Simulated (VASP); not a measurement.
# KYSe2 (P1) in VASP: a series of runs

The runs below take KYSe2 through single point, with PBE.

Program: VASP 6.6.1. These are calculated values, not measurements. Logs are shortened: lines on timing, memory, paths and dates and some standing lists are left out, and cuts for length are marked.

## 1. The cell of the first run

The typed cell holds 16 atoms: a = 8.647 Å, b = 8.647 Å, c = 5.873 Å, α = 90.00°, β = 90.00°, γ = 90.00°.

## 2. Single point, PBE

Contents of INCAR:

```
  PREC = Accurate
  ENCUT = 520
  EDIFF = 1E-7
  ISMEAR = -1
  SIGMA = 0.19
  LREAL = Auto
  LASPH = T
  NELM = 80
  ALGO = Normal
  ISIF = 2
  LWAVE = F
  LCHARG = T
  GGA = PE
  LELF = T
  LVHAR = T
  NBANDS = 78
```

Contents of KPOINTS:

```
regular mesh
0
Gamma
  2 2 2
```

Contents of POSCAR:

```
KYSe2
1.0
    8.6470520000      0.0000000000      0.0000000000
    0.0000000000      8.6470520000      0.0000000000
    0.0000000000      0.0000000000      5.8734100000
K Se Y
4 8 4
Direct
   -0.0070455226     -0.0049237590     -0.0070905998
   -0.0024662741      0.4865361050     -0.0437970446
    0.5148023858     -0.0050023985      0.0062771031
    0.4960166771      0.5098124771      0.0175965921
   -0.0018723144      0.0159124751      0.5088766151
    0.2648459845      0.2509044701     -0.0157928699
    0.0101704026      0.5071433594      0.5133404615
    0.2409136663      0.7454680508     -0.0074091541
    0.4988301215      0.0022397229      0.5269237121
    0.7484267471      0.2459489084      0.0069434962
    0.5006148916      0.5004705650      0.5241655188
    0.7457915137      0.7513103888     -0.0008592964
    0.2434134778      0.2567041345      0.4656972696
    0.2465292218      0.7573671351      0.5085541449
    0.7376449222      0.2419876739      0.4816993876
    0.7701592404      0.7198186156      0.5080202131
```

Potentials or basis: VASP PAW PBE potentials, release 64 (K_sv, Se, Y_sv).

Command:

```console
$ cat potpaw_PBE.64/K_sv/POTCAR potpaw_PBE.64/Se/POTCAR potpaw_PBE.64/Y_sv/POTCAR > POTCAR
$ mpirun -np 1 vasp_std > vasp.out
```

OUTCAR:

```text
PREC = Accurate
   ENCUT = 520
   EDIFF = 1E-7
   ISMEAR = -1
   LREAL = Auto
   LASPH = T
   NELM = 80
   ISIF = 2
   GGA = PE

 ion  position               nearest neighbor table
   1  0.993  0.995  0.993-   5 2.85  12 3.00  10 3.03   5 3.04   8 3.04   6 3.23
   2  0.998  0.487  0.956-   7 2.61  10 3.01   8 3.08   6 3.09  12 3.17   7 3.28  16 3.86
   3  0.515  0.995  0.006-   9 2.82  12 2.90  10 2.96   9 3.06   6 3.10   8 3.20  15 4.01
   4  0.496  0.510  0.018-  11 2.90  11 2.98  12 3.01   8 3.01   6 3.01  10 3.16  13 4.06
   5  0.998  0.016  0.509-   1 2.85  13 2.98  15 2.99   1 3.04  14 3.10  16 3.23
   6  0.265  0.251  0.984-  13 2.83   4 3.01  13 3.05   2 3.09   3 3.10   1 3.23
   7  0.010  0.507  0.513-   2 2.61  16 2.77  13 2.97  14 2.98   2 3.28  15 3.29
   8  0.241  0.745  0.993-  14 2.85   4 3.01  14 3.03   1 3.04   2 3.08   3 3.20
   9  0.499  0.002  0.527-   3 2.82  15 2.94  14 3.04   3 3.06  13 3.14  16 3.39
  10  0.748  0.246  0.007-  15 2.79   3 2.96   2 3.01   1 3.03  15 3.09   4 3.16
  11  0.501  0.500  0.524-   4 2.90   4 2.98  16 3.01  15 3.04  13 3.08  14 3.13
  12  0.746  0.751  0.999-   3 2.90  16 2.91   1 3.00   4 3.01  16 3.01   2 3.17
  13  0.243  0.257  0.466-   6 2.83   7 2.97   5 2.98   6 3.05  11 3.08   9 3.14   4 4.06  15 4.28
                            14 4.33  14 4.34
  14  0.247  0.757  0.509-   8 2.85   7 2.98   8 3.03   9 3.04   5 3.10  11 3.13  16 4.13  13 4.33
                            13 4.34
  15  0.738  0.242  0.482-  10 2.79   9 2.94   5 2.99  11 3.04  10 3.09   7 3.29   3 4.01  16 4.14
                            13 4.28
  16  0.770  0.720  0.508-   7 2.77  12 2.91  11 3.01  12 3.01   5 3.23   9 3.39   2 3.86  14 4.13
                            15 4.14

  LATTYP: Found a simple tetragonal cell.
 ALAT       =     8.6470520000
 C/A-ratio  =     0.6792384272

  Lattice vectors:

 A1 = (   8.6470520000,   0.0000000000,   0.0000000000)
 A2 = (   0.0000000000,   8.6470520000,   0.0000000000)
 A3 = (   0.0000000000,   0.0000000000,   5.8734100000)

Analysis of symmetry for initial positions (statically):
=====================================================================
 Subroutine PRICEL returns:
 Original cell was already a primitive cell.

 Routine SETGRP: Setting up the symmetry group for a
 simple tetragonal supercell.

 Subroutine GETGRP returns: Found  1 space group operations
 (whereof  1 operations were pure point group operations)
 out of a pool of 16 trial point group operations.

The static configuration has the point symmetry C_1 .

Analysis of symmetry for dynamics (positions and initial velocities):
=====================================================================
[... 128 lines left out ...]
   ISYM   =      2    0-nonsym 1-usesym 2-fastsym
   POTIM  = 0.5000    time-step for ionic-motion
   TEBEG  =    0.0;   TEEND  =   0.0 temperature during run
   PSTRESS=    0.0 pullay stress
   NELECT =     128.0000    total number of electrons
   NUPDOWN=      -1.0000    fix difference up-down
   EMIN   =  10.00;   EMAX   =-10.00  energy-range for DOS
   EFERMI =   0.00;   METHOD = LEGACY
   ISMEAR =    -1;   SIGMA  =   0.19  broadening in eV -4-tet -1-fermi 0-gaus
   EFERMI_NEDOS =   21; number of points for ismear=-14 and -15
   IALGO  =     38    algorithm
   IMIX   =      4    mixing-type and parameters
     AMIX     =   0.40;   BMIX     =  1.00
     AMIX_MAG =   1.60;   BMIX_MAG =  1.00
  volume/ion in A,a.u.               =      27.45       185.23
  Fermi-wavevector in a.u.,A,eV,Ry     =   1.085432  2.051169 16.029879  1.178163
  Thomas-Fermi vector in A             =   2.221546
   LORBIT       =      0    0 simple, 1 ext, 2 COOP (PROOUT), +10 PAW based schemes
   GGA     = PE    functional components
   LHFCALC =     F    Hartree Fock is set to
   AEXX    =    0.0000 exact exchange contribution
   IVDW    =     0    specifies the selected vdW correction
   LEPSILON=     F    determine dielectric tensor
   LRPA    =     F    only Hartree local field effects (RPA)
 non-spin polarized calculation
  energy-cutoff  :      520.00
  volume of cell :      439.16
 maximum number of plane-waves:     11912
   NGX = 33   NGY = 33   NGZ = 21

 number of electron     127.9999997 magnetization

 Free energy of the ion-electron system (eV)
  ---------------------------------------------------
  ext. energy  EPLUGINS =         0.00000000
  ---------------------------------------------------
  free energy    TOTEN  =       -79.94743749 eV

  energy without entropy =      -79.69916973  energy(sigma->0) =      -79.82330361

 E-fermi :   2.4385     XC(G=0):  -9.0655

 val. band max:        2.1347762694   @ k =   0.0000   0.0000   0.0000
 cond. band min:       2.5215969888   @ k =   0.0000   0.0000   0.0000
 fundamental gap:      0.3868207193
 Fermi energy:         2.4384968226

 k-point     1 :       0.0000    0.0000    0.0000
  band No.  band energies     occupation
      1     -41.2767      2.00000
      2     -41.2582      2.00000
      3     -41.1618      2.00000
      4     -41.1569      2.00000
      5     -26.3804      2.00000
      6     -26.2264      2.00000
[... 621 lines left out ...]
     75       5.1890      0.00000
     76       5.2416      0.00000
 [bands above 76 left out]

------------------------ aborting loop because EDIFF is reached ----------------------------------------

  FORCE on cell =-STRESS in cart. coord.  units (eV):
  Direction    XX          YY          ZZ          XY          YZ          ZX
  --------------------------------------------------------------------------------------
  -------------------------------------------------------------------------------------
  Total        2.4254577      2.6013158      8.7064020     -0.4770964     -0.5962672     -0.0230673
  in kB        8.8486666      9.4902402     31.7630969     -1.7405651     -2.1753296     -0.0841553
  external PRESSURE =      16.7006679 kB  Pullay stress =       0.0000000 kB

 VOLUME and BASIS-vectors are now :
 -----------------------------------------------------------------------------
  energy-cutoff  :      520.00
  volume of cell :      439.16
      direct lattice vectors                 reciprocal lattice vectors
     8.647052000  0.000000000  0.000000000     0.115646350  0.000000000  0.000000000
     0.000000000  8.647052000  0.000000000     0.000000000  0.115646350  0.000000000
     0.000000000  0.000000000  5.873410000     0.000000000  0.000000000  0.170258845

 POSITION                                       TOTAL-FORCE (eV/Angst)
 -----------------------------------------------------------------------------------
      8.58613      8.60448      5.83176         0.290369      0.192555      0.554356
      8.62573      4.20710      5.61617         0.014620     -0.037517      2.592113
      4.45152      8.60380      0.03687        -0.642368     -0.050993      0.643722
      4.28908      4.40837      0.10335         0.132078     -0.180012      0.082816
      8.63086      0.13760      2.98884         0.142865     -0.241765     -0.654315
      2.29014      2.16958      5.78065        -0.316830     -0.177520      0.320422
[... 8 lines left out ...]
      6.37845      2.09248      2.82922        -0.218404     -0.239012      0.092392
      6.65961      6.22431      2.98381        -0.637237      0.596831     -0.111114
 -----------------------------------------------------------------------------------
    total drift:                               -0.024402     -0.010633     -0.022949

  FREE ENERGIE OF THE ION-ELECTRON SYSTEM (eV)
  ---------------------------------------------------
  free  energy   TOTEN  =       -79.9474374893 eV

  energy  without entropy=      -79.6991697306  energy(sigma->0) =      -79.82330361
```

OSZICAR:

```text
N       E                     dE             d eps       ncg     rms          rms(c)
DAV:   1     0.931868823664E+03    0.93187E+03   -0.58591E+04  1248   0.150E+03
DAV:   2     0.448632327355E+01   -0.92738E+03   -0.89417E+03  1536   0.383E+02
DAV:   3    -0.839547369161E+02   -0.88441E+02   -0.87579E+02  1672   0.946E+01
DAV:   4    -0.893070720302E+02   -0.53523E+01   -0.53381E+01  1936   0.212E+01
[... 11 lines left out ...]
DAV:  16    -0.799474385626E+02    0.14826E-04   -0.69139E-05  1664   0.211E-02    0.395E-02
DAV:  17    -0.799474383259E+02    0.23667E-06   -0.61910E-06  1696   0.644E-03    0.247E-02
DAV:  18    -0.799474379025E+02    0.42340E-06   -0.59728E-07  1424   0.210E-03    0.163E-02
DAV:  19    -0.799474374443E+02    0.45824E-06   -0.50007E-07  1280   0.212E-03    0.306E-03
DAV:  20    -0.799474374893E+02   -0.45093E-07   -0.10274E-07   912   0.882E-04
   1 F= -.79947437E+02 E0= -.79823304E+02  d E =-.248268E+00
```

Run time: 4.3 min. Hardware: 1 thread of AMD EPYC 9R45 (Zen 5), shared host; peak memory 0.53 GiB.

Results:

| Quantity | Value |
| --- | --- |
| Free energy | -79.9474 eV |
| Pressure | 1.7 GPa |
| Largest force | 2.592 eV/Å |
| Band gap on the k mesh | 0.39 eV |

Forces in eV/Å, atoms in the order of the input:
```
K    0.290  0.193  0.554
K    0.015 -0.038  2.592
K   -0.642 -0.051  0.644
K    0.132 -0.180  0.083
Se   0.143 -0.242 -0.654
Se  -0.317 -0.178  0.320
Se   0.039 -0.091 -2.442
Se   0.057  0.163  0.110
Se  -0.187  0.098 -1.001
Se   0.037  0.370  0.131
Se   0.184  0.011 -0.470
Se   0.455 -0.420  0.018
Y    0.266 -0.326  0.137
Y    0.383  0.334 -0.004
Y   -0.218 -0.239  0.092
Y   -0.637  0.597 -0.111
```

Stress tensor (GPa, compression positive):
```
 0.88 -0.17 -0.01
-0.17  0.95 -0.22
-0.01 -0.22  3.18
```

Levels at points of the mesh, in eV from the valence-band top:
```csv
k point,band 62,band 63,band 64,band 65,band 66,band 67
"(0.00, 0.00, 0.00)",-0.42,-0.01,0.00,0.39,1.06,1.08
"(0.50, 0.00, 0.00)",-0.62,-0.40,-0.26,1.23,1.49,1.51
"(0.00, 0.50, 0.00)",-0.62,-0.34,-0.30,1.24,1.54,1.55
"(0.50, 0.50, 0.00)",-0.45,-0.37,-0.36,1.42,1.50,1.60
"(0.00, 0.00, 0.50)",-0.80,-0.42,-0.42,0.44,1.95,2.16
"(0.50, 0.00, 0.50)",-0.72,-0.64,-0.58,1.22,1.49,2.76
"(0.00, 0.50, 0.50)",-0.70,-0.63,-0.59,1.23,1.54,2.74
"(0.50, 0.50, 0.50)",-0.78,-0.73,-0.71,1.93,2.09,2.29
```

Caveat: the k points lie up to 0.53 Å⁻¹ apart; the atoms stand as in a frame of molecular dynamics; semilocal functionals underestimate gaps, and a narrow one can read as zero; forces of over 1 eV/Å act on the atoms, so gaps and moduli don't describe the material at rest.

## 3. Single point, PBE

This run uses another cell than the first one, of 27.61 Å³/atom.

Contents of INCAR:

```
SYSTEM = KYSe2
PREC = Accurate
ENCUT = 520
EDIFF = 1E-7
ISMEAR = -1
SIGMA = 0.19
LREAL = Auto
LASPH = .True.
NELM = 100
ALGO = Normal
ISIF = 2
LWAVE = .False.
LCHARG = .False.
GGA = PE
NBANDS = 78
```

Contents of KPOINTS:

```
regular mesh
0
Gamma
  2 2 2
  0 0 0
```

Contents of POSCAR:

```
KYSe2
1.0
    8.6640420000      0.0000000000      0.0000000000
    0.0000000000      8.6640420000      0.0000000000
    0.0000000000      0.0000000000      5.8849510000
K Se Y
4 8 4
Direct
   -0.0131499824     -0.0139857355     -0.0184322690
   -0.0065426737      0.4832567755     -0.0229590697
    0.5151331215     -0.0177386028     -0.0053113441
    0.5117315913      0.5211767210      0.0374589355
   -0.0029055722      0.0272904956      0.5067873972
    0.2781843624      0.2490541943     -0.0255303740
    0.0208338094      0.5131158182      0.5117701065
    0.2330593504      0.7454258647     -0.0071839171
    0.4951836568      0.0099750209      0.5405300741
    0.7500188711      0.2541589711      0.0201534388
    0.5013774171      0.4978167234      0.5402248889
    0.7418260438      0.7408522489     -0.0050241710
    0.2359067511      0.2559001907      0.4453856965
    0.2494818238      0.7619012004      0.5261360715
    0.7280223249      0.2369223279      0.4659406680
    0.7789072352      0.6884178308      0.5168586790
```

Potentials or basis: VASP PAW PBE potentials, release 64 (K_sv, Se, Y_sv).

Command:

```console
$ cat potpaw_PBE.64/K_sv/POTCAR potpaw_PBE.64/Se/POTCAR potpaw_PBE.64/Y_sv/POTCAR > POTCAR
$ mpirun -np 1 vasp_std > vasp.out
```

OUTCAR:

```text
SYSTEM = KYSe2
   PREC = Accurate
   ENCUT = 520
   EDIFF = 1E-7
   ISMEAR = -1
   LREAL = Auto
   LASPH = .True.
   NELM = 100
   ISIF = 2
   GGA = PE

 ion  position               nearest neighbor table
   1  0.987  0.986  0.982-   5 2.82   8 2.98  12 3.00  10 3.11   5 3.11  14 4.02
   2  0.993  0.483  0.977-   7 2.76  10 2.91   8 3.08  12 3.12   7 3.17   6 3.19  16 3.73  13 3.99

   3  0.515  0.982  0.995-   9 2.69  12 2.87   6 3.09  10 3.12   8 3.19   9 3.23  15 4.00  14 4.07

   4  0.512  0.521  0.037-  12 2.77  11 2.93  11 2.97  10 3.10   8 3.11   6 3.13  16 3.93  15 3.99

   5  0.997  0.027  0.507-   1 2.82  13 2.89  15 2.97   1 3.11  14 3.18  16 3.49
   6  0.278  0.249  0.974-  13 2.80   3 3.09   4 3.13  13 3.14   2 3.19
   7  0.021  0.513  0.512-  16 2.59   2 2.76  14 2.93  13 2.93   2 3.17  15 3.50
   8  0.233  0.745  0.993-  14 2.75   1 2.98   2 3.08   4 3.11  14 3.15   3 3.19
   9  0.495  0.010  0.541-   3 2.69  15 2.85  14 3.03  13 3.15   3 3.23
  10  0.750  0.254  0.020-  15 2.63   2 2.91   4 3.10   1 3.11   3 3.12  15 3.27
  11  0.501  0.498  0.540-  16 2.92   4 2.93   4 2.97  15 3.03  13 3.16  14 3.16
  12  0.742  0.741  0.995-   4 2.77  16 2.87   3 2.87   1 3.00  16 3.12   2 3.12
  13  0.236  0.256  0.445-   6 2.80   5 2.89   7 2.93   6 3.14   9 3.15  11 3.16   2 3.99  15 4.27
[... 213 lines left out ...]
      3     -41.0112      2.00000
      4     -40.9112      2.00000
      5     -26.5342      2.00000
      6     -26.3399      2.00000
[... 621 lines left out ...]
     75       5.2647      0.00000
     76       5.3671      0.00000
 [bands above 76 left out]

------------------------ aborting loop because EDIFF is reached ----------------------------------------

  FORCE on cell =-STRESS in cart. coord.  units (eV):
  Direction    XX          YY          ZZ          XY          YZ          ZX
  --------------------------------------------------------------------------------------
  -------------------------------------------------------------------------------------
  Total        6.3959087      6.5354526      9.2337394     -0.4152794     -1.1615348      0.1602208
  in kB       23.1968432     23.7029447     33.4891596     -1.5061458     -4.2126837      0.5810928
  external PRESSURE =      26.7963158 kB  Pullay stress =       0.0000000 kB

 VOLUME and BASIS-vectors are now :
 -----------------------------------------------------------------------------
  energy-cutoff  :      520.00
  volume of cell :      441.76
      direct lattice vectors                 reciprocal lattice vectors
     8.664042000  0.000000000  0.000000000     0.115419570  0.000000000  0.000000000
     0.000000000  8.664042000  0.000000000     0.000000000  0.115419570  0.000000000
     0.000000000  0.000000000  5.884951000     0.000000000  0.000000000  0.169924949

 POSITION                                       TOTAL-FORCE (eV/Angst)
 -----------------------------------------------------------------------------------
      8.55011      8.54287      5.77648         0.149315      0.464237      0.903937
      8.60736      4.18696      5.74984         0.481904     -0.048954      1.232131
      4.46314      8.51035      5.85369        -0.440164      0.249425      1.656138
      4.43366      4.51550      0.22044        -0.977852     -0.782010     -0.093595
      8.63887      0.23645      2.98242         0.214302     -0.299765     -0.880472
      2.41020      2.15782      5.73471        -0.530919      0.075472      0.482774
[... 8 lines left out ...]
      6.30762      2.05270      2.74204        -0.231755     -0.498619      0.634571
      6.74848      5.96448      3.04169        -1.561898      1.582122     -0.061283
 -----------------------------------------------------------------------------------
    total drift:                               -0.017068      0.000699     -0.007923

  FREE ENERGIE OF THE ION-ELECTRON SYSTEM (eV)
  ---------------------------------------------------
  free  energy   TOTEN  =       -79.3090361503 eV

  energy  without entropy=      -79.1176258857  energy(sigma->0) =      -79.21333102
```

stdout:

```text
POSCAR found type information on POSCAR K SeY
 POSCAR found :  3 types and      16 ions
 scaLAPACK will be used
 LDA part: xc-table for (Slater+PW92), standard interpolation
 POSCAR, INCAR and KPOINTS ok, starting setup
 FFT: planning ... GRIDC
 FFT: planning ... GRID_SOFT
 FFT: planning ... GRID
 WAVECAR not read
 entering main loop
```

Run time: 4.1 min. Hardware: 1 thread of AMD EPYC 9R45 (Zen 5), shared host; peak memory 0.53 GiB.

Results:

```
Free energy            : -79.3090 eV
Pressure               : 2.7 GPa
Largest force          : 2.224 eV/Å
Band gap on the k mesh : 0.69 eV
```

Forces in eV/Å, atoms in the order of the input:
```
K    0.149  0.464  0.904
K    0.482 -0.049  1.232
K   -0.440  0.249  1.656
K   -0.978 -0.782 -0.094
Se   0.214 -0.300 -0.880
Se  -0.531  0.075  0.483
Se   0.624 -0.741 -1.292
Se   0.307 -0.022  0.147
Se  -0.384  0.066 -2.081
Se  -0.169 -0.150 -0.271
Se   0.221  0.039 -0.457
Se   1.248  0.071 -0.082
Y    0.533 -0.460  0.247
Y    0.517  0.455 -0.086
Y   -0.232 -0.499  0.635
Y   -1.562  1.582 -0.061
```

Levels at points of the mesh, in eV from the valence-band top:
```tsv
k point	band 60	band 61	band 62	band 63	band 64	band 65	band 66	band 67	band 68	band 69
(0.00, 0.00, 0.00)	-0.61	-0.57	-0.44	-0.04	0.00	0.69	1.24	1.32	1.79	2.21
(0.50, 0.00, 0.00)	-0.75	-0.58	-0.54	-0.48	-0.15	1.25	1.53	1.54	1.83	1.86
(0.00, 0.50, 0.00)	-0.73	-0.57	-0.53	-0.41	-0.22	1.26	1.62	1.69	1.78	1.98
(0.50, 0.50, 0.00)	-0.62	-0.57	-0.49	-0.33	-0.29	1.48	1.62	1.72	1.76	1.88
(0.00, 0.00, 0.50)	-0.81	-0.78	-0.74	-0.33	-0.30	0.71	1.77	2.25	2.59	2.71
(0.50, 0.00, 0.50)	-0.81	-0.73	-0.64	-0.52	-0.42	1.20	1.51	2.59	2.65	2.72
(0.00, 0.50, 0.50)	-0.86	-0.74	-0.64	-0.55	-0.42	1.24	1.75	2.56	2.60	2.81
(0.50, 0.50, 0.50)	-0.85	-0.81	-0.72	-0.59	-0.53	1.74	1.84	2.31	2.43	2.62
```

Caveat: the k points lie up to 0.53 Å⁻¹ apart; the atoms stand as in a frame of molecular dynamics; semilocal functionals underestimate gaps, and a narrow one can read as zero; forces of over 1 eV/Å act on the atoms, so gaps and moduli don't describe the material at rest. A k mesh can miss the band edges.
